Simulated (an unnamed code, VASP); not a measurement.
**One calculation of MoS2, two programs**

```
Mo S
1.0
     3.18388    0.00000    0.00000
    -1.59194    2.75732    0.00000
     0.00000    0.00000   30.57252
Mo S
1 2
Direct
  0.33333 0.66667 0.29438
  0.66667 0.33333 0.34516
  0.66667 0.33333 0.24360
```

Alike in both runs: task single point; functional PBE; k mesh 12 × 12 × 1; non-collinear spin, spin-orbit coupling.

|  | VASP | unnamed code |
| --- | --- | --- |
| version | VASP 6.6.1 | unnamed code |
| potentials or method | VASP PAW PBE potentials, release 64 (Mo_sv, S) | plane waves, PAW |
| plane-wave cutoff (eV) | 520 | 420 |
| occupations | gaussian, width 0.01 eV | fixed |
| valence electrons in the cell | 26 | 26 |

The unnamed code gave:

* rms of the force components (eV/Å): 0.094
* net moment per atom (μB): 0.00

Task: Estimate VASP's values.

Result: rms of the force components (eV/Å): 0.088; net moment per atom (μB): 0.00.

Atom by atom the forces differ by 0.005 eV/Å (rms over components).

Time and hardware:

|  | VASP | unnamed code |
| --- | --- | --- |
| wall time | not given | 21 s |
| run on | 1 core | 4 threads |
| processor | Intel Xeon 6975P-C (Granite Rapids) | Arm Neoverse V2 |
| launch command | `mpirun -np 1 vasp_ncl > vasp.out` | `dft run input.yaml --threads 4 --pin off --max-ram 7372MiB --backend cpu --events-out ev --progress --plain --runs-dir out` |

Each time is that of a single run on a host shared with other jobs, which can slow it. A run may also have computed things that aren't shown. The unnamed code was a development build. These times show the scale of the cost.
